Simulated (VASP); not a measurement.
# Ni (P6/mmm) in VASP: further runs

The runs below take Ni through single point, with PBE.

Program: VASP 6.6.1. These are calculated values, not measurements. Logs are shortened: lines on timing, memory, paths and dates and some standing lists are left out, and cuts for length are marked.

**1. The cell of the first run**

The structure is hexagonal, space group P6/mmm (No. 191). Conventional cell: a = 3.884 Å, b = 3.884 Å, c = 2.337 Å, α = 90.00°, β = 90.00°, γ = 120.00°. Ni (site symmetry 6/mmm) has 14 Ni at 2.34 to 2.53 Å within 3.1 Å. Ni (site symmetry -6m2) has 11 Ni at 2.24 to 2.53 Å within 3.0 Å.

This isn't the form of Ni at room conditions, which is fcc.

**2. Single point, PBE (10.18 Å³/atom)**

Input file INCAR:

```
SYSTEM = Ni
PREC = Accurate ; ENCUT = 520
EDIFF = 1E-7 ; ISMEAR = -1
SIGMA = 0.1 ; LREAL = .False.
LASPH = .True. ; NELM = 80
ALGO = Normal ; ISIF = 2
LWAVE = .False. ; LCHARG = .False.
GGA = PE ; NBANDS = 22
```

Input file KPOINTS:

```
Automatic mesh
0
Gamma
  12 12 17
  0 0 0
```

Input file POSCAR:

```
Ni
1.0
    3.8843888883      0.0000000000      0.0000000000
   -1.9421944442      3.3639794555      0.0000000000
    0.0000000000      0.0000000000      2.3368881841
Ni
3
Direct
    0.0000000000      1.0000000000      1.0000000000
    0.3333333333      0.6666666667      0.5000000000
    0.6666666667      0.3333333333      0.5000000000
```

Potentials or basis: VASP PAW PBE potentials, release 64 (Ni).

Started as:

```console
> cat potpaw_PBE.64/Ni/POTCAR > POTCAR
> mpirun -np 1 vasp_std > vasp.out
```

OUTCAR:

```text
SYSTEM = Ni
   PREC = Accurate
   ENCUT = 520
   EDIFF = 1E-7
   ISMEAR = -1
   LREAL = .False.
   LASPH = .True.
   NELM = 80
   ISIF = 2
   GGA = PE

 ion  position               nearest neighbor table
   1  0.000  0.000  0.000-   2 2.53   3 2.53   2 2.53   3 2.53   3 2.53   3 2.53   2 2.53   2 2.53
                             3 2.53   3 2.53   2 2.53   2 2.53
   2  0.333  0.667  0.500-   3 2.24   3 2.24   3 2.24   1 2.53   1 2.53   1 2.53   1 2.53   1 2.53
                             1 2.53
   3  0.667  0.333  0.500-   2 2.24   2 2.24   2 2.24   1 2.53   1 2.53   1 2.53   1 2.53   1 2.53
                             1 2.53

  LATTYP: Found a hexagonal cell.
 ALAT       =     3.8843888883
 C/A-ratio  =     0.6016102536

  Lattice vectors:

 A1 = (   3.8843888883,   0.0000000000,   0.0000000000)
 A2 = (  -1.9421944442,   3.3639794555,   0.0000000000)
 A3 = (   0.0000000000,   0.0000000000,   2.3368881841)

Analysis of symmetry for initial positions (statically):
=====================================================================
 Subroutine PRICEL returns:
 Original cell was already a primitive cell.

 Routine SETGRP: Setting up the symmetry group for a
 hexagonal supercell.

 Subroutine GETGRP returns: Found 24 space group operations
 (whereof 24 operations were pure point group operations)
 out of a pool of 24 trial point group operations.

The static configuration has the point symmetry D_6h.

Analysis of symmetry for dynamics (positions and initial velocities):
=====================================================================
 Subroutine PRICEL returns:
 Original cell was already a primitive cell.

 Routine SETGRP: Setting up the symmetry group for a
 hexagonal supercell.

 Subroutine GETGRP returns: Found 24 space group operations
 (whereof 24 operations were pure point group operations)
 out of a pool of 24 trial point group operations.

The dynamic configuration has the point symmetry D_6h.

 Subroutine INISYM returns: Found 24 space group operations
 (whereof 24 operations are pure point group operations),
 and found     1 'primitive' translations

----------------------------------------------------------------------------------------

                                     Primitive cell

  volume of cell :      30.5361

  direct lattice vectors                    reciprocal lattice vectors
     3.884388888  0.000000000  0.000000000     0.257440753  0.148633488  0.000000000
    -1.942194444  3.363979455  0.000000000     0.000000000  0.297266976  0.000000000
     0.000000000  0.000000000  2.336888184     0.000000000  0.000000000  0.427919490

  length of vectors
     3.884388888  3.884388888  2.336888184     0.297266976  0.297266976  0.427919490

  position of ions in fractional coordinates (direct lattice)
     0.000000000  0.000000000  0.000000000
     0.333333333  0.666666667  0.500000000
     0.666666667  0.333333333  0.500000000

  ion indices of the primitive-cell ions
   primitive index   ion index
                 1           1
                 2           2
                 3           3

----------------------------------------------------------------------------------------

 KPOINTS: Automatic mesh

Automatic generation of k-mesh.
 Grid dimensions read from file:
 generate k-points for:   12   12   17

 Generating k-lattice:

  Cartesian coordinates                     Fractional coordinates (reciprocal lattice)
     0.021453396  0.012386124  0.000000000     0.083333333  0.000000000  0.000000000
     0.000000000  0.024772248  0.000000000     0.000000000  0.083333333  0.000000000
     0.000000000  0.000000000  0.025171735     0.000000000  0.000000000  0.058823529

  Length of vectors
     0.024772248  0.024772248  0.025171735

  Shift w.r.t. Gamma in fractional coordinates (k-lattice)
     0.000000000  0.000000000  0.000000000

 Subroutine IBZKPT returns following result:
 ===========================================

 Found    171 irreducible k-points:

 Following reciprocal coordinates:
            Coordinates               Weight
  0.000000  0.000000  0.000000      1.000000
  0.083333  0.000000  0.000000      6.000000
  0.166667  0.000000  0.000000      6.000000
  0.250000  0.000000  0.000000      6.000000
  0.333333 -0.000000  0.000000      6.000000
  0.416667  0.000000  0.000000      6.000000
[... 16 lines left out ...]
  0.250000  0.000000  0.058824     12.000000
  0.333333 -0.000000  0.058824     12.000000
 [... further k-points ...]
   k-points           NKPTS =    171   k-points in BZ     NKDIM =    171   number of bands    NBANDS=     22
   number of dos      NEDOS =    301   number of ions     NIONS =      3
   total plane-waves  NPLWV =  16200
   dimension x,y,z NGX =    30 NGY =   30 NGZ =   18
   dimension x,y,z NGXF=    60 NGYF=   60 NGZF=   36
   ions per type =               3
   NGX,Y,Z   is equivalent  to a cutoff of  12.84, 12.84, 12.81 a.u.
   NGXF,Y,Z  is equivalent  to a cutoff of  25.68, 25.68, 25.61 a.u.
 SYSTEM =  Ni
   PREC   = accura    normal or accurate (medium, high low for compatibility)
   ISTART =      0    job   : 0-new  1-cont  2-samecut
   ICHARG =      2    charge: 1-file 2-atom 10-const
   ISPIN  =      1    spin polarized calculation?
   LNONCOLLINEAR =      F non collinear calculations
   LSORBIT =      F    spin-orbit coupling
   LASPH  =      T    aspherical Exc in radial PAW
   ENCUT  =  520.0 eV  38.22 Ry    6.18 a.u.   7.22  7.22  4.35*2*pi/ulx,y,z
   NELM   =     80;   NELMIN=  2; NELMDL= -5     # of ELM steps
   EDIFF  = 0.1E-06   stopping-criterion for ELM
   LREAL  =      F    real-space projection
   EDIFFG = 0.1E-05   stopping-criterion for IOM
   NSW    =      0    number of steps for IOM
   IBRION =     -1    ionic relax: 0-MD 1-quasi-New 2-CG
   NFREE  =      0    steps in history (QN), initial steepest desc. (CG)
   ISIF   =      2    stress and relaxation
   ISYM   =      2    0-nonsym 1-usesym 2-fastsym
   POTIM  = 0.5000    time-step for ionic-motion
   TEBEG  =    0.0;   TEEND  =   0.0 temperature during run
   PSTRESS=    0.0 pullay stress
   NELECT =      30.0000    total number of electrons
   NUPDOWN=      -1.0000    fix difference up-down
   EMIN   =  10.00;   EMAX   =-10.00  energy-range for DOS
   EFERMI =   0.00;   METHOD = LEGACY
   ISMEAR =    -1;   SIGMA  =   0.10  broadening in eV -4-tet -1-fermi 0-gaus
   EFERMI_NEDOS =   21; number of points for ismear=-14 and -15
   IALGO  =     38    algorithm
   IMIX   =      4    mixing-type and parameters
     AMIX     =   0.40;   BMIX     =  1.00
     AMIX_MAG =   1.60;   BMIX_MAG =  1.00
  volume/ion in A,a.u.               =      10.18        68.69
  Fermi-wavevector in a.u.,A,eV,Ry     =   1.627461  3.075455 36.036790  2.648629
  Thomas-Fermi vector in A             =   2.720252
   LORBIT       =      0    0 simple, 1 ext, 2 COOP (PROOUT), +10 PAW based schemes
   GGA     = PE    functional components
   LHFCALC =     F    Hartree Fock is set to
   AEXX    =    0.0000 exact exchange contribution
   IVDW    =     0    specifies the selected vdW correction
   LEPSILON=     F    determine dielectric tensor
   LRPA    =     F    only Hartree local field effects (RPA)
 non-spin polarized calculation
  energy-cutoff  :      520.00
  volume of cell :       30.54
 maximum number of plane-waves:       843
 NGX is ok and might be reduce to    30
   NGX = 15   NGY = 15   NGZ =  9

 number of electron      30.0000021 magnetization

 Free energy of the ion-electron system (eV)
  ---------------------------------------------------
  ext. energy  EPLUGINS =         0.00000000
  ---------------------------------------------------
  free energy    TOTEN  =       -15.92296756 eV

  energy without entropy =      -15.68259927  energy(sigma->0) =      -15.80278341

 E-fermi :  10.2148     XC(G=0): -13.6420

 val. band max:       10.2141612596   @ k =   0.1667   0.1667   0.0000
 cond. band min:      10.2200089963   @ k =   0.3333   0.2500   0.2353
 fundamental gap:      0.0058477367
 Fermi energy:        10.2148468433

 k-point     1 :       0.0000    0.0000    0.0000
  band No.  band energies     occupation
      1       0.8695      2.00000
      2       5.9737      2.00000
      3       7.2087      2.00000
      4       7.2087      2.00000
      5       7.2234      2.00000
      6       7.2234      2.00000
[... 14 lines left out ...]
     21      19.4271      0.00000
     22      19.5387      0.00000

 k-point     2 :       0.0833    0.0000    0.0000
  band No.  band energies     occupation
      1       0.9695      2.00000
      2       5.9806      2.00000
      3       6.9019      2.00000
      4       7.0463      2.00000
      5       7.2166      2.00000
      6       7.4816      2.00000
[... 14 lines left out ...]
     21      19.9274      0.00000
     22      20.2922      0.00000

 k-point     3 :       0.1667    0.0000    0.0000
  band No.  band energies     occupation
      1       1.2661      2.00000
      2       5.9628      2.00000
      3       6.5591      2.00000
      4       6.9656      2.00000
      5       6.9952      2.00000
      6       7.5970      2.00000
[... 14 lines left out ...]
     21      20.8997      0.00000
     22      22.2285      0.00000

 k-point     4 :       0.2500    0.0000    0.0000
  band No.  band energies     occupation
      1       1.7486      2.00000
      2       5.8064      2.00000
      3       6.2588      2.00000
      4       6.7708      2.00000
      5       6.9626      2.00000
      6       7.5580      2.00000
[... 14 lines left out ...]
     21      22.2042      0.00000
     22      24.5034      0.00000

 k-point     5 :       0.3333   -0.0000    0.0000
  band No.  band energies     occupation
      1       2.3971      2.00000
      2       5.5043      2.00000
      3       5.8049      2.00000
      4       6.7742      2.00000
      5       7.0189      2.00000
      6       7.4485      2.00000
[... 417 lines left out ...]
 k-point    22 :       0.1667    0.0000    0.0588
  band No.  band energies     occupation
      1       1.3669      2.00000
      2       6.0297      2.00000
      3       6.5727      2.00000
      4       6.9519      2.00000
      5       6.9994      2.00000
      6       7.6390      2.00000
[... 14 lines left out ...]
     21      20.9510      0.00000
     22      22.3042      0.00000

 k-point    23 :       0.2500    0.0000    0.0588
  band No.  band energies     occupation
      1       1.8467      2.00000
      2       5.8710      2.00000
      3       6.3028      2.00000
      4       6.7725      2.00000
      5       6.9556      2.00000
      6       7.6052      2.00000
[... 14 lines left out ...]
     21      22.2645      0.00000
     22      24.5874      0.00000

 k-point    24 :       0.3333   -0.0000    0.0588
  band No.  band energies     occupation
      1       2.4914      2.00000
      2       5.5716      2.00000
      3       5.8571      2.00000
      4       6.7898      2.00000
      5       7.0161      2.00000
      6       7.4959      2.00000
[... 14 lines left out ...]
     21      23.8541      0.00000
     22      26.9462      0.00000

 [... further k-points ...]

------------------------ aborting loop because EDIFF is reached ----------------------------------------

  FORCE on cell =-STRESS in cart. coord.  units (eV):
  Direction    XX          YY          ZZ          XY          YZ          ZX
  --------------------------------------------------------------------------------------
  -------------------------------------------------------------------------------------
  Total        3.7292335      3.7292335      3.5494776     -0.0000000     -0.0000000      0.0000000
  in kB      195.6663689    195.6663689    186.2348946     -0.0000000     -0.0000000      0.0000000
  external PRESSURE =     192.5225442 kB  Pullay stress =       0.0000000 kB

 VOLUME and BASIS-vectors are now :
 -----------------------------------------------------------------------------
  energy-cutoff  :      520.00
  volume of cell :       30.54
      direct lattice vectors                 reciprocal lattice vectors
     3.884388888  0.000000000  0.000000000     0.257440753  0.148633488  0.000000000
    -1.942194444  3.363979455  0.000000000     0.000000000  0.297266976  0.000000000
     0.000000000  0.000000000  2.336888184     0.000000000  0.000000000  0.427919490

 POSITION                                       TOTAL-FORCE (eV/Angst)
 -----------------------------------------------------------------------------------
      0.00000      0.00000      0.00000         0.000000      0.000000      0.000000
     -0.00000      2.24265      1.16844         0.000000     -0.000000      0.000000
      1.94219      1.12133      1.16844        -0.000000      0.000000     -0.000000
 -----------------------------------------------------------------------------------
    total drift:                               -0.000000      0.000000      0.000000

  FREE ENERGIE OF THE ION-ELECTRON SYSTEM (eV)
  ---------------------------------------------------
  free  energy   TOTEN  =       -15.9229675580 eV

  energy  without entropy=      -15.6825992709  energy(sigma->0) =      -15.80278341
```

Wall time 48 s (1 thread of AMD EPYC 9R45 (Zen 5), shared host); peak memory 0.18 GiB.

What came out:

- Free energy: -15.9230 eV
- Pressure: 19.3 GPa
- Band gap on the k mesh: zero (bands 15 and 16 overlap by 0.65 eV)

Stress tensor (GPa, compression positive):
```
19.57  0.00  0.00
 0.00 19.57  0.00
 0.00  0.00 18.62
```

Levels at points of the mesh, in eV from the Fermi level:
| k point | band 13 | band 14 | band 15 | band 16 | band 17 | band 18 | band 19 | band 20 |
| --- | --- | --- | --- | --- | --- | --- | --- | --- |
| (0.00, 0.00, 0.00) | -1.09 | -1.09 | 0.09 | 0.09 | 6.64 | 6.64 | 6.65 | 6.65 |
| (0.50, 0.00, 0.00) | -0.25 | -0.24 | -0.21 | -0.13 | 0.08 | 0.13 | 7.05 | 16.36 |

Caveat: the cell stands under pressure; the run has no spin polarisation.

(Continued in part 2 of 2.)
